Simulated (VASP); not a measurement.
Input of a VASP 6.6.1 run:

The input INCAR:

```
PREC     = Accurate       # precision mode
ENCUT    = 600            # plane-wave cutoff, eV
EDIFF    = 1E-6           # SCF threshold, eV
ISMEAR   = 0              # smearing method
SIGMA    = 0.02           # smearing width, eV
LREAL    = F              # projectors in reciprocal space
LASPH    = T              # aspherical terms in the spheres
NELM     = 120            # most SCF steps
ALGO     = Normal         # electronic algorithm
ISIF     = 2              # what is computed and relaxed
LWAVE    = F              # write WAVECAR
LCHARG   = T              # write CHGCAR
GGA      = PE             # functional
LELF     = T              # ELF
LVHAR    = T            
NBANDS   = 11             # bands
GGA_COMPAT= F
```

The input KPOINTS:

```
Automatic mesh
0
Gamma
  10 10 10
```

File POSCAR:

```
MgO
1.0
    0.0000000000      2.1272184857      2.1272184857
    2.1272184857      0.0000000000      2.1272184857
    2.1272184857      2.1272184857      0.0000000000
Mg O
1 1
Direct
    0.0000000000      0.0000000000      0.0000000000
    0.5000000000      0.5000000000      0.5000000000
```

Potentials or basis: VASP PAW PBE potentials, release 64 (Mg, O).

Launch:

```sh
$ cat potpaw_PBE.64/Mg/POTCAR potpaw_PBE.64/O/POTCAR > POTCAR
$ mpirun -np 1 vasp_std > vasp.out
```

Q: Estimate the band gap on the k mesh.

A: 4.44 eV.

Q: Predict the pressure.

A: -1.1 GPa.

The PBE single point behind this (2 atoms in its input) needed 6.4 s on one MPI rank of Intel Xeon 8481C. The host was shared with other jobs, which can slow a run.
